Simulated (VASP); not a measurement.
P: relaxation of cell and atoms with PBE+D3(BJ)

P:

```
P
1.0
     1.64774   -5.46504    0.00000
     1.64774    5.46504    0.00000
     0.00000    0.00000    4.54364
P
4
Direct
  0.40414 0.59586 0.91118
  0.59586 0.40414 0.08882
  0.09586 0.90414 0.41118
  0.90414 0.09586 0.58882
```

```json
{
 "Program": "VASP 6.6.1",
 "Task": "relaxation of cell and atoms",
 "Functional": "PBE",
 "Dispersion": "D3(BJ)",
 "Potentials or basis": "VASP PAW PBE potentials, release 64 (P)",
 "Cutoff": "600 eV",
 "k mesh": "8 × 8 × 6",
 "Occupations": "fermi-dirac, width 0.02 eV",
 "Spin": "no spin polarisation",
 "Dipole correction": "no",
 "Further INCAR settings": "ALGO = Normal; EDIFF = 1e-06; IBRION = 2; EDIFFG = -0.005; NSW = 80; ISIF = 3"
}
```

```
Relaxed volume                        : 17.63 Å³/atom
Relaxed cell                          : a = 5.342 Å, b = 5.342 Å, c = 4.189 Å, α = 90.00°, β = 90.00°, γ = 143.85°
Space group after relaxing (to 0.1 Å) : Cmce (No. 64)
Energy gained by relaxing             : 29.7 meV/atom
Ionic steps                           : 26
Pressure after relaxing               : 0.0 GPa
Largest force after relaxing          : 0.004 eV/Å
Band gap on the k mesh                : zero (bands 10 and 11 overlap by 0.25 eV)
Dispersion energy per atom            : -0.398 eV
```

Forces on the atoms (eV/Å):
```
P    0.000 -0.004  0.000
P    0.000  0.004  0.000
P    0.000  0.004  0.000
P    0.000 -0.004  0.000
```

Step by step:
| step | energy change (eV) | largest force (eV/Å) | pressure (GPa) | volume (Å³) |
| --- | --- | --- | --- | --- |
| 1 | 0.0000 | 0.3008 | -1.08 | 81.83 |
| 2 | -0.0220 | 0.2429 | -0.50 | 80.21 |
| 3 | -0.0312 | 0.3465 | 0.26 | 78.31 |
| 4 | -0.0444 | 0.2705 | 0.14 | 77.65 |
| 5 | -0.0698 | 0.0667 | -0.12 | 75.67 |
| 6 | -0.0680 | 0.3174 | -0.44 | 71.77 |
| 7 | -0.0782 | 0.1030 | -0.30 | 74.07 |
| 8 | -0.0988 | 0.0640 | -0.32 | 73.00 |
| 9 | -0.1169 | 0.0454 | -0.13 | 70.93 |
| 10 | -0.1172 | 0.0498 | -0.09 | 70.64 |
| 11 | -0.1172 | 0.0509 | -0.07 | 70.57 |
| 12 | -0.1176 | 0.0268 | -0.02 | 70.42 |
| 13 | -0.1178 | 0.0259 | 0.07 | 70.21 |
| 14 | -0.1182 | 0.0099 | -0.02 | 70.15 |
| 15 | -0.1183 | 0.0337 | -0.08 | 70.09 |
| 16 | -0.1184 | 0.0218 | 0.13 | 69.95 |
| 17 | -0.1184 | 0.0225 | 0.11 | 69.97 |
| 18 | -0.1186 | 0.0106 | 0.09 | 70.04 |
| 19 | -0.1187 | 0.0214 | 0.06 | 70.15 |
| 20 | -0.1188 | 0.0119 | -0.01 | 70.27 |
| 21 | -0.1188 | 0.0114 | -0.04 | 70.32 |
| 22 | -0.1188 | 0.0041 | 0.02 | 70.35 |
| 23 | -0.1189 | 0.0028 | 0.07 | 70.38 |
| 24 | -0.1189 | 0.0094 | -0.01 | 70.49 |
| 25 | -0.1189 | 0.0075 | 0.00 | 70.47 |
| 26 | -0.1189 | 0.0041 | -0.01 | 70.51 |

Final structure:
```
P
1.0
     1.65729   -5.07866    0.00000
     1.65729    5.07866    0.00000
     0.00000    0.00000    4.18858
P
4
Cartesian
  1.6573 1.0799 3.8827
  1.6573 -1.0799 0.3058
  1.6573 3.9988 1.7884
  1.6573 -3.9988 2.4001
```

Levels at points of the mesh, in eV from the Fermi level:
```csv
k point,band 6,band 7,band 8,band 9,band 10,band 11,band 12,band 13,band 14
"(0.00, 0.00, 0.00)",-4.33,-4.12,-2.93,-2.70,-1.48,0.94,1.20,1.85,3.36
"(0.50, 0.00, 0.00)",-5.12,-3.30,-3.30,-2.73,-2.73,0.76,0.76,1.03,1.03
"(0.50, 0.50, 0.00)",-5.37,-4.40,-2.20,-1.82,-0.35,0.43,0.61,2.43,3.06
"(0.00, 0.00, 0.50)",-5.21,-3.14,-3.14,-0.97,-0.97,1.43,1.43,2.21,2.21
"(0.50, 0.00, 0.50)",-5.93,-5.82,-5.82,-2.13,-2.13,1.57,1.57,4.59,4.59
"(0.50, 0.50, 0.50)",-3.23,-2.46,-2.46,-1.33,-1.33,1.31,1.31,2.69,2.69
```

Wall time 32 min on 1 thread of Intel Xeon 8481C, with other jobs on the host, peak memory 0.34 GiB.
